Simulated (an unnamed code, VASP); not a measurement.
One calculation of ScSi3, two programs

```
CELL_PARAMETERS angstrom
3.79911 0.00000 0.00000
0.00000 4.00437 0.00000
0.00000 0.00000 4.23776
ATOMIC_POSITIONS crystal
Sc 0.50000 0.00000 0.04654
Si 0.00000 0.00000 0.52851
Si 0.00000 0.50000 0.90879
Si 0.50000 0.50000 0.51616
```

Change from the starting cell: the structure that the rattled Cu3Au (L1_2) type (Pm-3m, No. 221) fell into.

Alike in both runs: task single point; functional PBE; k mesh 6 × 4 × 4; occupations gaussian, width 0.1 eV; no spin polarisation.

|  | VASP | unnamed code |
| --- | --- | --- |
| version | VASP 6.6.1 | unnamed code |
| potentials or method | VASP PAW PBE potentials, release 64 (Sc_sv, Si), cutoff 500 eV | scalar-relativistic, plane waves, PAW |
| valence electrons in the cell | 23 | 23 |

|  | VASP | unnamed code | unnamed code less VASP |
| --- | --- | --- | --- |
| gap on the k mesh at the Fermi level (eV) | none | none | - |
| pressure (GPa) | -0.5 | -0.6 | -0.08 |
| traceless stress, the component that is largest in VASP (GPa) | -2.65 | -2.64 | +0.008 |
| rms of the force components (eV/Å) | 0.056 | 0.057 | +0.0014 |

Atom by atom the forces differ by 0.006 eV/Å (rms over components). A gap of «none» marks a metal or a gap that the smearing closes. The functional is the same, so the differences come from potentials, cutoffs and numerics.

The k mesh is coarse, so the values compare programs but aren't converged.

Run times:

|  | VASP | unnamed code |
| --- | --- | --- |
| wall time | not given | 4.9 s |
| run on | 1 core | 1 thread |
| processor | Intel Xeon 8259CL | AMD EPYC 7R43 (Zen 3) |
| launch command | `mpirun -np 1 vasp_std > vasp.out` | `dft run input.yaml --threads 1 --pin off --max-ram 2560MiB --backend cpu --events-out ev --progress --plain --runs-dir out` |

Each run was timed once on a host shared with other jobs, which can slow it. A time includes anything else that the run computed. The unnamed code was a development build.
